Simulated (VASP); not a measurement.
Zn, 1 atom in the cell. It takes space group R-3m (No. 166, trigonal). Conventional cell: a = 4.132 Å, b = 4.132 Å, c = 2.985 Å, α = 90.00°, β = 90.00°, γ = 120.00°. Zn (site symmetry -3m) has 14 Zn at 2.58 to 3.11 Å within 3.4 Å. 

```yaml
Program: VASP 6.6.1
Task: relaxation of cell and atoms
Functional: PBEsol
Potentials_or_basis: VASP PAW PBE potentials, release 64 (Zn)
Cutoff: 600 eV
k_mesh: 24 × 24 × 24
Occupations: gaussian, width 0.1 eV
Spin: no spin polarisation
Dipole_correction: no
Further_INCAR_settings: ALGO = Fast; EDIFF = 1e-06; IBRION = 2; EDIFFG = -0.01; NSW = 100; ISIF = 3
```

Potentials or basis: VASP PAW PBE potentials, release 64 (Zn).

The run is started by

```sh
$ cat potpaw_PBE.64/Zn/POTCAR > POTCAR
$ mpirun -np 1 vasp_std > vasp.out
```

Hardware: 1 thread of AMD EPYC 9R45 96-Core Processor (Zen 5), on a shared host.

Question: Estimate the wall time of this run.

Answer: Wall time 11 min on 1 thread of AMD EPYC 9R45 96-Core Processor (Zen 5), with other jobs on the host, peak memory 0.35 GiB. Counts: scf iterations 79, k points 1313, ion steps 19.
